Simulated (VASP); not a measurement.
Set up this calculation in VASP 6.6.1, as the native input.

* Task: single point
* Functional: PBE
* Potentials or basis: VASP PAW PBE potentials, release 64 (Ti_sv, Si)
* Cutoff: 500 eV
* k mesh: 6 × 6 × 6
* Occupations: gaussian, width 0.1 eV
* Spin: no spin polarisation
* Dipole correction: no
* Further INCAR settings: ALGO = Normal; EDIFF = 1e-06; NBANDS = 15

The structure of TiSi lies in POSCAR:

```
TiSi
1.0
    0.0000000000      2.5278430761      2.5278430761
    2.5278430761      0.0000000000      2.5278430761
    2.5278430761      2.5278430761      0.0000000000
Ti Si
1 1
Direct
    0.0000000000      0.0000000000      0.0000000000
    0.5000000000      0.5000000000      0.5000000000
```

These files were run (other wordings do the same):

INCAR

```
SYSTEM = TiSi
PREC = Accurate ; ENCUT = 500
EDIFF = 1E-6 ; ISMEAR = 0
SIGMA = 0.1 ; LREAL = .False.
LASPH = .True. ; NELM = 120
ALGO = Normal ; ISIF = 2
LWAVE = .False. ; LCHARG = .False.
GGA = PE ; NBANDS = 15
GGA_COMPAT = .False.
```

KPOINTS

```
Automatic mesh
0
Gamma
  6 6 6
  0 0 0
```

Potentials or basis: VASP PAW PBE potentials, release 64 (Ti_sv, Si).

The run is started by

```bash
$ cat potpaw_PBE.64/Ti_sv/POTCAR potpaw_PBE.64/Si/POTCAR > POTCAR
$ mpirun -np 1 vasp_std > vasp.out
```

It gave:

The pressure is 2.6 GPa and the band gap on the k mesh is zero (band 8 reaches 8.88 eV, above the bottom of band 9 at 8.36 eV).

It took 8.8 s on 1 thread of Intel(R) Xeon(R) Platinum 8375C CPU @ 2.90GHz (Ice Lake), on a shared host, peak memory 0.15 GiB.
